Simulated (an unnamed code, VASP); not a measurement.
**AlN in VASP and in the unnamed code**

```
Al N
1.0
    -1.63784    2.83682    0.00000
     0.00000    0.00000    4.10063
     4.91352    2.83682    0.00000
Al N
4 4
Direct
  0.47600 0.75000 0.23438
  0.00000 0.75000 0.66667
  0.00000 0.25000 0.33333
  0.50000 0.25000 0.83333
  0.50000 0.25000 0.16667
  0.00000 0.25000 0.66667
  0.00000 0.75000 0.33333
  0.50000 0.75000 0.83333
```

Alike in both runs: task single point; functional LDA; k mesh 8 × 6 × 4; occupations gaussian, width 0.05 eV; no spin polarisation.

|  | VASP | unnamed code |
| --- | --- | --- |
| version | VASP 6.6.1 | unnamed code |
| potentials or method | VASP PAW LDA potentials, release 64 (Al, N), cutoff 520 eV | scalar-relativistic, plane waves, PAW |
| valence electrons in the cell | 32 | 32 |

The unnamed code gave:

```
gap on the k mesh at the Fermi level (eV)                     : 2.91
least direct gap on the mesh (eV)                             : 2.91
pressure (GPa)                                                : 5.2
traceless stress, the component that is largest in VASP (GPa) : -10.54
rms of the force components (eV/Å)                            : 1.699
```

Task: Which values does VASP return?

Result: gap on the k mesh at the Fermi level (eV): 2.91; least direct gap on the mesh (eV): 2.91; pressure (GPa): 6.0; traceless stress, the component that is largest in VASP (GPa): -10.85; rms of the force components (eV/Å): 1.722.

LDA's correlation is that of Perdew and Zunger in VASP and of Perdew and Wang (1992) in the unnamed code. Atom by atom the forces differ by 0.028 eV/Å (rms over components).

Run times:

|  | VASP | unnamed code |
| --- | --- | --- |
| wall time | not given | 10 s |
| run on | 1 core | 2 threads |
| processor | AMD EPYC 9R45 (Zen 5) | Arm Neoverse N1 |
| launch command | `mpirun -np 1 vasp_std > vasp.out` | `dft run input.yaml --threads 2 --pin off --max-ram 4096MiB --backend cpu --events-out ev --progress --plain --runs-dir out` |

Each time is that of a single run on a host shared with other jobs, which can slow it. A time includes anything else that the run computed. The unnamed code was a development build. These times show the scale of the cost.
